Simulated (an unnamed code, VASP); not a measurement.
CaPtCl6: VASP beside the unnamed code

File INCAR:

```
PREC     = Accurate       # precision mode
ENCUT    = 500            # plane-wave cutoff, eV
EDIFF    = 1E-7           # SCF threshold, eV
ISMEAR   = 0              # smearing method
SIGMA    = 0.02           # smearing width, eV
LREAL    = F              # projectors in reciprocal space
LASPH    = T              # aspherical terms in the spheres
NELM     = 120            # most SCF steps
ALGO     = Normal         # electronic algorithm
ISIF     = 3              # what is computed and relaxed
LWAVE    = F              # write WAVECAR
LCHARG   = F              # write CHGCAR
GGA      = PE             # functional
IBRION   = 2              # ionic algorithm
NSW      = 100            # ionic steps
EDIFFG   = -0.01          # ionic threshold
GGA_COMPAT= F            
NELMIN   = 4
```

Contents of KPOINTS:

```
regular mesh
0
Gamma
  6 6 6
```

File POSCAR:

```
CaPtCl6
1.0
    3.1849539942      1.8388340459      5.8245280583
   -3.1849539942      1.8388340459      5.8245280583
    0.0000000000     -3.6776680918      5.8245280583
Ca Pt Cl
1 1 6
Direct
    0.5000000000      0.5000000000      0.5000000000
    0.0000000000      0.0000000000      0.0000000000
    0.0551264226      0.3898404013      0.7877923183
    0.9448735774      0.6101595987      0.2122076817
    0.3898404013      0.7877923183      0.0551264226
    0.6101595987      0.2122076817      0.9448735774
    0.2122076817      0.9448735774      0.6101595987
    0.7877923183      0.0551264226      0.3898404013
```

Input for the unnamed code:

```yaml
crystal:
  lattice:
    - [3.1849539942, 1.8388340459, 5.8245280583]
    - [-3.1849539942, 1.8388340459, 5.8245280583]
    - [0.0, -3.6776680918, 5.8245280583]
  atoms:
    - { symbol: Ca, position: [0.5, 0.5, 0.5] }
    - { symbol: Pt, position: [0.0, 0.0, 0.0] }
    - { symbol: Cl, position: [0.0551264226, 0.3898404013, 0.7877923183] }
    - { symbol: Cl, position: [0.9448735774, 0.6101595987, 0.2122076817] }
    - { symbol: Cl, position: [0.3898404013, 0.7877923183, 0.0551264226] }
    - { symbol: Cl, position: [0.6101595987, 0.2122076817, 0.9448735774] }
    - { symbol: Cl, position: [0.2122076817, 0.9448735774, 0.6101595987] }
    - { symbol: Cl, position: [0.7877923183, 0.0551264226, 0.3898404013] }
basis:
  ecutwfc: 420
kpoints:
  mp_grid: { grid: [6, 6, 6] }
hamiltonian:
  xc: pbe
scf:
  occupations: { method: gaussian, width: 0.02 }
output:
  forces: true
  stress: true
  eigenvalues: true
relax:
  adjacent_minimum: "off"
  f_tol: 0.01
  max_steps: 80
  cell: { stress_tol: 0.05 }
```

Change from the starting cell: the structure that the rattled cell fell into.

Alike in both runs: task relaxation of cell and atoms; functional PBE; k mesh 6 × 6 × 6; occupations gaussian, width 0.02 eV; no spin polarisation.

|  | VASP | unnamed code |
| --- | --- | --- |
| version | VASP 6.6.1 | unnamed code |
| potentials or method | VASP PAW PBE potentials, release 64 (Ca_sv, Pt, Cl) | scalar-relativistic, plane waves, PAW |
| plane-wave cutoff (eV) | 500 | 420 |
| valence electrons in the cell | 62 | 70 |

VASP gave:

```
gap on the k mesh at the Fermi level, each at its own relaxed structure (eV)  : 1.69
relaxed volume (Å³/atom)                                                      : 25.58
relaxed length of the cell vector where the two differ most in proportion (Å) : 6.884
```

Problem. Estimate the unnamed code's values.

Solution. gap on the k mesh at the Fermi level, each at its own relaxed structure (eV): 1.67; relaxed volume (Å³/atom): 25.63; relaxed length of the cell vector where the two differ most in proportion (Å): 6.892.

VASP's potentials hold 62 valence electrons a cell and the unnamed code's 70, so a difference there can come from the potentials and not from the codes.

Spin-orbit coupling is off throughout.

Time and hardware:

|  | VASP | unnamed code |
| --- | --- | --- |
| wall time | not given | 83 s |
| run on | 1 core | 1 thread |
| processor | virtual AMD Turin | Intel Xeon Platinum 8259CL (Skylake/Cascade Lake) |
| launch command | `mpirun -np 1 vasp_std > vasp.out` | `dft run input.yaml --threads 1 --pin off --max-ram 2048MiB --backend cpu --events-out ev --progress --plain --runs-dir out` |

Each time is that of a single run on a shared host, so it is rough. The unnamed code's time covers its whole relaxation, of 4 steps. The unnamed code was a development build. These times show the scale of the cost.
